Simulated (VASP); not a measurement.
# SiC (F-43m) in VASP: further runs

The runs below take SiC through single point, with LDA, PBE, r2SCAN.

Program: VASP 6.6.1. These are calculated values, not measurements. Logs are shortened: lines on timing, memory, paths and dates and some standing lists are left out, and cuts for length are marked.

**1. The cell of the first run**

It takes space group F-43m (No. 216, cubic). The conventional cell has a = 4.356 Å, b = 4.356 Å, c = 4.356 Å, α = 90.00°, β = 90.00°, γ = 90.00°. Si (site symmetry -43m) has 4 C at 1.89 Å within 2.5 Å. C (site symmetry -43m) has 4 Si at 1.89 Å within 2.5 Å.

**2. Single point, LDA**

INCAR reads:

```
SYSTEM = SiC
PREC = Accurate
ENCUT = 600
EDIFF = 1E-6
ISMEAR = 0
SIGMA = 0.01
LREAL = .False.
LASPH = .True.
NELM = 120
ALGO = Normal
ISIF = 2
LWAVE = .False.
LCHARG = .False.
GGA = CA
NBANDS = 11
GGA_COMPAT = .False.
```

KPOINTS reads:

```
Automatic mesh
0
Gamma
  4 4 4
  0 0 0
```

POSCAR reads:

```
SiC
1.0
    0.0000000000      2.1780523476      2.1780523476
    2.1780523476      0.0000000000      2.1780523476
    2.1780523476      2.1780523476      0.0000000000
Si C
1 1
Direct
    0.0000000000      0.0000000000      0.0000000000
    0.2500000000      0.2500000000      0.2500000000
```

Potentials or basis: VASP PAW LDA potentials, release 64 (Si, C).

Command:

```
cat potpaw_LDA.64/Si/POTCAR potpaw_LDA.64/C/POTCAR > POTCAR
mpirun -np 1 vasp_std > vasp.out
```

OUTCAR:

```text
SYSTEM = SiC
   PREC = Accurate
   ENCUT = 600
   EDIFF = 1E-6
   ISMEAR = 0
   LREAL = .False.
   LASPH = .True.
   NELM = 120
   ISIF = 2
   GGA = CA

 ion  position               nearest neighbor table
   1  0.000  0.000  0.000-   2 1.89   2 1.89   2 1.89   2 1.89
   2  0.250  0.250  0.250-   1 1.89   1 1.89   1 1.89   1 1.89

  LATTYP: Found a face centered cubic cell.
 ALAT       =     4.3561046952

  Lattice vectors:

 A1 = (   0.0000000000,   2.1780523476,   2.1780523476)
 A2 = (   2.1780523476,   0.0000000000,   2.1780523476)
 A3 = (   2.1780523476,   2.1780523476,   0.0000000000)

Analysis of symmetry for initial positions (statically):
=====================================================================
 Subroutine PRICEL returns:
 Original cell was already a primitive cell.

 Routine SETGRP: Setting up the symmetry group for a
 face centered cubic supercell.

 Subroutine GETGRP returns: Found 24 space group operations
 (whereof 24 operations were pure point group operations)
 out of a pool of 48 trial point group operations.

The static configuration has the point symmetry T_d .

Analysis of symmetry for dynamics (positions and initial velocities):
=====================================================================
 Subroutine PRICEL returns:
 Original cell was already a primitive cell.

 Routine SETGRP: Setting up the symmetry group for a
 face centered cubic supercell.

 Subroutine GETGRP returns: Found 24 space group operations
 (whereof 24 operations were pure point group operations)
 out of a pool of 48 trial point group operations.

The dynamic configuration has the point symmetry T_d .

 Subroutine INISYM returns: Found 24 space group operations
 (whereof 24 operations are pure point group operations),
 and found     1 'primitive' translations

----------------------------------------------------------------------------------------

                                     Primitive cell

  volume of cell :      20.6650

  direct lattice vectors                    reciprocal lattice vectors
     0.000000000  2.178052348  2.178052348    -0.229562894  0.229562894  0.229562894
     2.178052348  0.000000000  2.178052348     0.229562894 -0.229562894  0.229562894
     2.178052348  2.178052348  0.000000000     0.229562894  0.229562894 -0.229562894

  length of vectors
     3.080231170  3.080231170  3.080231170     0.397614596  0.397614596  0.397614596

  position of ions in fractional coordinates (direct lattice)
     0.000000000  0.000000000  0.000000000
     0.250000000  0.250000000  0.250000000

  ion indices of the primitive-cell ions
   primitive index   ion index
                 1           1
                 2           2

----------------------------------------------------------------------------------------

 KPOINTS: Automatic mesh

Automatic generation of k-mesh.
 Grid dimensions read from file:
 generate k-points for:    4    4    4

 Generating k-lattice:

  Cartesian coordinates                     Fractional coordinates (reciprocal lattice)
    -0.057390723  0.057390723  0.057390723     0.250000000  0.000000000  0.000000000
     0.057390723 -0.057390723  0.057390723     0.000000000  0.250000000  0.000000000
     0.057390723  0.057390723 -0.057390723     0.000000000  0.000000000  0.250000000

  Length of vectors
     0.099403649  0.099403649  0.099403649

  Shift w.r.t. Gamma in fractional coordinates (k-lattice)
     0.000000000  0.000000000  0.000000000

 Subroutine IBZKPT returns following result:
 ===========================================

 Found      8 irreducible k-points:

 Following reciprocal coordinates:
            Coordinates               Weight
  0.000000  0.000000  0.000000      1.000000
  0.250000  0.000000  0.000000      8.000000
  0.500000  0.000000  0.000000      4.000000
  0.250000  0.250000  0.000000      6.000000
  0.500000  0.250000  0.000000     24.000000
 -0.250000  0.250000  0.000000     12.000000
  0.500000  0.500000  0.000000      3.000000
 -0.250000  0.500000  0.250000      6.000000
   k-points           NKPTS =      8   k-points in BZ     NKDIM =      8   number of bands    NBANDS=     11
   number of dos      NEDOS =    301   number of ions     NIONS =      2
   total plane-waves  NPLWV =  21952
   dimension x,y,z NGX =    28 NGY =   28 NGZ =   28
   dimension x,y,z NGXF=    56 NGYF=   56 NGZF=   56
   ions per type =               1   1
   NGX,Y,Z   is equivalent  to a cutoff of  15.11, 15.11, 15.11 a.u.
   NGXF,Y,Z  is equivalent  to a cutoff of  30.22, 30.22, 30.22 a.u.
 SYSTEM =  SiC
   PREC   = accura    normal or accurate (medium, high low for compatibility)
   ISTART =      0    job   : 0-new  1-cont  2-samecut
   ICHARG =      2    charge: 1-file 2-atom 10-const
   ISPIN  =      1    spin polarized calculation?
   LNONCOLLINEAR =      F non collinear calculations
   LSORBIT =      F    spin-orbit coupling
   LASPH  =      T    aspherical Exc in radial PAW
   ENCUT  =  600.0 eV  44.10 Ry    6.64 a.u.   6.15  6.15  6.15*2*pi/ulx,y,z
   NELM   =    120;   NELMIN=  2; NELMDL= -5     # of ELM steps
   EDIFF  = 0.1E-05   stopping-criterion for ELM
   LREAL  =      F    real-space projection
   EDIFFG = 0.1E-04   stopping-criterion for IOM
   NSW    =      0    number of steps for IOM
   IBRION =     -1    ionic relax: 0-MD 1-quasi-New 2-CG
   NFREE  =      0    steps in history (QN), initial steepest desc. (CG)
   ISIF   =      2    stress and relaxation
   ISYM   =      2    0-nonsym 1-usesym 2-fastsym
   POTIM  = 0.5000    time-step for ionic-motion
   TEBEG  =    0.0;   TEEND  =   0.0 temperature during run
   PSTRESS=    0.0 pullay stress
   NELECT =       8.0000    total number of electrons
   NUPDOWN=      -1.0000    fix difference up-down
   EMIN   =  10.00;   EMAX   =-10.00  energy-range for DOS
   EFERMI =   0.00;   METHOD = LEGACY
   ISMEAR =     0;   SIGMA  =   0.01  broadening in eV -4-tet -1-fermi 0-gaus
   EFERMI_NEDOS =   21; number of points for ismear=-14 and -15
   IALGO  =     38    algorithm
   IMIX   =      4    mixing-type and parameters
     AMIX     =   0.40;   BMIX     =  1.00
     AMIX_MAG =   1.60;   BMIX_MAG =  1.00
  volume/ion in A,a.u.               =      10.33        69.73
  Fermi-wavevector in a.u.,A,eV,Ry     =   1.193145  2.254717 19.369182  1.423595
  Thomas-Fermi vector in A             =   2.329166
   LORBIT       =      0    0 simple, 1 ext, 2 COOP (PROOUT), +10 PAW based schemes
   GGA     = CA    functional components
   LHFCALC =     F    Hartree Fock is set to
   AEXX    =    0.0000 exact exchange contribution
   IVDW    =     0    specifies the selected vdW correction
   LEPSILON=     F    determine dielectric tensor
   LRPA    =     F    only Hartree local field effects (RPA)
 non-spin polarized calculation
 Gauss-broadening in eV      SIGMA  =   0.01
  energy-cutoff  :      600.00
  volume of cell :       20.66
 maximum number of plane-waves:       701
 NGX is ok and might be reduce to    28
   NGX = 13   NGY = 13   NGZ = 13

 number of electron       8.0000000 magnetization

 Free energy of the ion-electron system (eV)
  ---------------------------------------------------
  ext. energy  EPLUGINS =         0.00000000
  ---------------------------------------------------
  free energy    TOTEN  =       -16.51297437 eV

  energy without entropy =      -16.51297437  energy(sigma->0) =      -16.51297437

 E-fermi :   8.2282     XC(G=0): -11.5523

 val. band max:        8.1339764876   @ k =   0.0000   0.0000   0.0000
 cond. band min:       9.3826650327   @ k =   0.5000   0.5000   0.0000
 fundamental gap:      1.2486885452
 Fermi energy:         8.2281659312

 k-point     1 :       0.0000    0.0000    0.0000
  band No.  band energies     occupation
      1      -7.2212      2.00000
      2       8.1340      2.00000
      3       8.1340      2.00000
      4       8.1340      2.00000
      5      14.4235      0.00000
      6      15.2826      0.00000
      7      15.2826      0.00000
      8      15.2826      0.00000
      9      22.5512      0.00000
     10      22.5512      0.00000
     11      24.2686      0.00000

 k-point     2 :       0.2500    0.0000    0.0000
  band No.  band energies     occupation
      1      -6.0165      2.00000
      2       3.8407      2.00000
      3       7.5210      2.00000
      4       7.5210      2.00000
      5      14.0507      0.00000
      6      15.8885      0.00000
      7      15.8885      0.00000
      8      17.3807      0.00000
      9      21.1258      0.00000
     10      21.1258      0.00000
     11      23.0443      0.00000

 k-point     3 :       0.5000    0.0000    0.0000
  band No.  band energies     occupation
      1      -3.5839      2.00000
      2      -0.4664      2.00000
      3       7.0727      2.00000
      4       7.0727      2.00000
      5      13.5012      0.00000
      6      15.2144      0.00000
      7      15.2144      0.00000
      8      18.0272      0.00000
      9      24.0502      0.00000
     10      25.1533      0.00000
     11      25.1533      0.00000

 k-point     4 :       0.2500    0.2500    0.0000
  band No.  band energies     occupation
      1      -5.6119      2.00000
      2       4.8299      2.00000
      3       6.1792      2.00000
      4       6.1792      2.00000
      5      12.0513      0.00000
      6      14.3368      0.00000
      7      18.5507      0.00000
      8      18.5507      0.00000
      9      19.5460      0.00000
     10      24.3507      0.00000
     11      28.4179      0.00000

 k-point     5 :       0.5000    0.2500    0.0000
  band No.  band energies     occupation
      1      -3.2112      2.00000
      2       1.0505      2.00000
      3       4.1437      2.00000
      4       5.8032      2.00000
      5      11.7338      0.00000
      6      15.9623      0.00000
      7      18.4709      0.00000
      8      18.5021      0.00000
      9      21.8902      0.00000
     10      25.4800      0.00000
     11      28.1313      0.00000

 k-point     6 :      -0.2500    0.2500    0.0000
  band No.  band energies     occupation
      1      -4.1621      2.00000
      2       2.2040      2.00000
      3       3.7424      2.00000
      4       6.9387      2.00000
      5      13.5256      0.00000
      6      16.8016      0.00000
      7      17.0175      0.00000
      8      17.8574      0.00000
      9      20.2849      0.00000
     10      23.3521      0.00000
     11      27.7439      0.00000

 k-point     7 :       0.5000    0.5000    0.0000
  band No.  band energies     occupation
      1      -2.0929      2.00000
      2       0.2839      2.00000
      3       4.9191      2.00000
      4       4.9191      2.00000
      5       9.3827      0.00000
      6      12.2767      0.00000
      7      21.9484      0.00000
      8      21.9484      0.00000
      9      22.7027      0.00000
     10      28.0505      0.00000
     11      30.1940      0.00000

 k-point     8 :      -0.2500    0.5000    0.2500
  band No.  band energies     occupation
      1      -1.8443      2.00000
      2       1.0721      2.00000
      3       3.0799      2.00000
      4       3.3803      2.00000
      5      13.2361      0.00000
      6      17.4602      0.00000
      7      17.4695      0.00000
      8      17.7088      0.00000
      9      22.1435      0.00000
     10      25.3788      0.00000
     11      29.0215      0.00000

------------------------ aborting loop because EDIFF is reached ----------------------------------------

  FORCE on cell =-STRESS in cart. coord.  units (eV):
  Direction    XX          YY          ZZ          XY          YZ          ZX
  --------------------------------------------------------------------------------------
  -------------------------------------------------------------------------------------
  Total       -0.4525877     -0.4525877     -0.4525877      0.0000000      0.0000000      0.0000000
  in kB      -35.0895968    -35.0895968    -35.0895968      0.0000000      0.0000000      0.0000000
  external PRESSURE =     -35.0895968 kB  Pullay stress =       0.0000000 kB

 VOLUME and BASIS-vectors are now :
 -----------------------------------------------------------------------------
  energy-cutoff  :      600.00
  volume of cell :       20.66
      direct lattice vectors                 reciprocal lattice vectors
     0.000000000  2.178052348  2.178052348    -0.229562894  0.229562894  0.229562894
     2.178052348  0.000000000  2.178052348     0.229562894 -0.229562894  0.229562894
     2.178052348  2.178052348  0.000000000     0.229562894  0.229562894 -0.229562894

 POSITION                                       TOTAL-FORCE (eV/Angst)
 -----------------------------------------------------------------------------------
      0.00000      0.00000      0.00000        -0.000000     -0.000000     -0.000000
      1.08903      1.08903      1.08903         0.000000      0.000000      0.000000
 -----------------------------------------------------------------------------------
    total drift:                               -0.000000     -0.000000     -0.000000

  FREE ENERGIE OF THE ION-ELECTRON SYSTEM (eV)
  ---------------------------------------------------
  free  energy   TOTEN  =       -16.5129743682 eV

  energy  without entropy=      -16.5129743682  energy(sigma->0) =      -16.51297437
```

Run time: 4.3 s. Hardware: 1 thread of Intel Xeon Platinum 8259CL at 2.50GHz (Skylake/Cascade Lake), shared host; peak memory 0.13 GiB.

What came out:

| Property | Result |
| --- | --- |
| Free energy | -16.5130 eV |
| Pressure | -3.5 GPa |
| Band gap on the k mesh | 1.25 eV, indirect (least direct gap 4.46 eV) |

Levels at points of the mesh, in eV from the valence-band top:
```tsv
k point	band 2	band 3	band 4	band 5	band 6	band 7
(0.00, 0.00, 0.00)	0.00	0.00	0.00	6.29	7.15	7.15
(0.50, 0.00, 0.00)	-8.60	-1.06	-1.06	5.37	7.08	7.08
(0.50, 0.50, 0.00)	-7.85	-3.21	-3.21	1.25	4.14	13.81
```

Caveat: the k points lie up to 0.62 Å⁻¹ apart. A k mesh can miss the band edges.

**3. Single point, PBE**

INCAR reads:

```
  PREC = Accurate
  ENCUT = 600
  EDIFF = 1E-6
  ISMEAR = 0
  SIGMA = 0.01
  LREAL = False
  LASPH = True
  NELM = 120
  ALGO = Normal
  ISIF = 2
  LWAVE = False
  LCHARG = False
  GGA = PE
  NBANDS = 11
  GGA_COMPAT = False
```

KPOINTS reads:

```
regular mesh
0
Gamma
  6 6 6
```

POSCAR is that of step 2.

Potentials or basis: VASP PAW PBE potentials, release 64 (Si, C).

Command:

```
cat potpaw_PBE.64/Si/POTCAR potpaw_PBE.64/C/POTCAR > POTCAR
mpirun -np 1 vasp_std > vasp.out
```

OUTCAR:

```text
PREC = Accurate
   ENCUT = 600
   EDIFF = 1E-6
   ISMEAR = 0
   LREAL = False
   LASPH = True
   NELM = 120
   ISIF = 2
   GGA = PE

 ion  position               nearest neighbor table
   1  0.000  0.000  0.000-   2 1.89   2 1.89   2 1.89   2 1.89
   2  0.250  0.250  0.250-   1 1.89   1 1.89   1 1.89   1 1.89

  LATTYP: Found a face centered cubic cell.
 ALAT       =     4.3561046952

  Lattice vectors:

 A1 = (   0.0000000000,   2.1780523476,   2.1780523476)
[... 399 lines left out ...]

------------------------ aborting loop because EDIFF is reached ----------------------------------------

  FORCE on cell =-STRESS in cart. coord.  units (eV):
  Direction    XX          YY          ZZ          XY          YZ          ZX
  --------------------------------------------------------------------------------------
  -------------------------------------------------------------------------------------
  Total        0.4394925      0.4394925      0.4394925      0.0000000     -0.0000000     -0.0000000
  in kB       34.0743131     34.0743131     34.0743131      0.0000000     -0.0000000     -0.0000000
  external PRESSURE =      34.0743131 kB  Pullay stress =       0.0000000 kB

 VOLUME and BASIS-vectors are now :
 -----------------------------------------------------------------------------
  energy-cutoff  :      600.00
  volume of cell :       20.66
      direct lattice vectors                 reciprocal lattice vectors
     0.000000000  2.178052348  2.178052348    -0.229562894  0.229562894  0.229562894
     2.178052348  0.000000000  2.178052348     0.229562894 -0.229562894  0.229562894
     2.178052348  2.178052348  0.000000000     0.229562894  0.229562894 -0.229562894

 POSITION                                       TOTAL-FORCE (eV/Angst)
 -----------------------------------------------------------------------------------
      0.00000      0.00000      0.00000        -0.000000     -0.000000     -0.000000
      1.08903      1.08903      1.08903         0.000000      0.000000      0.000000
 -----------------------------------------------------------------------------------
    total drift:                               -0.000000     -0.000000     -0.000000

  FREE ENERGIE OF THE ION-ELECTRON SYSTEM (eV)
  ---------------------------------------------------
  free  energy   TOTEN  =       -15.0479373054 eV

  energy  without entropy=      -15.0479373054  energy(sigma->0) =      -15.04793731
```

stdout:

```text
POSCAR found type information on POSCAR SiC
 POSCAR found :  2 types and       2 ions
 scaLAPACK will be used
 LDA part: xc-table for (Slater+PW92), standard interpolation
 POSCAR, INCAR and KPOINTS ok, starting setup
 FFT: planning ... GRIDC
 FFT: planning ... GRID_SOFT
 FFT: planning ... GRID
 WAVECAR not read
 entering main loop
```

It took 6.4 s on 1 thread of Intel Xeon Platinum 8259CL at 2.50GHz (Skylake/Cascade Lake), shared host; peak memory 0.14 GiB.

What came out:

```
Free energy            : -15.0479 eV
Pressure               : 3.4 GPa
Band gap on the k mesh : 1.35 eV, indirect (least direct gap 4.54 eV)
```

Levels at points of the mesh, in eV from the valence-band top:
| k point | band 1 | band 2 | band 3 | band 4 | band 5 | band 6 | band 7 | band 8 |
| --- | --- | --- | --- | --- | --- | --- | --- | --- |
| (0.00, 0.00, 0.00) | -15.42 | 0.00 | 0.00 | 0.00 | 6.25 | 7.31 | 7.31 | 7.31 |
| (0.50, 0.00, 0.00) | -11.84 | -8.55 | -1.05 | -1.05 | 5.44 | 7.23 | 7.23 | 10.06 |
| (0.50, 0.50, 0.00) | -10.39 | -7.80 | -3.19 | -3.19 | 1.35 | 4.32 | 14.05 | 14.05 |

(Part 1 of 2 ends here.)
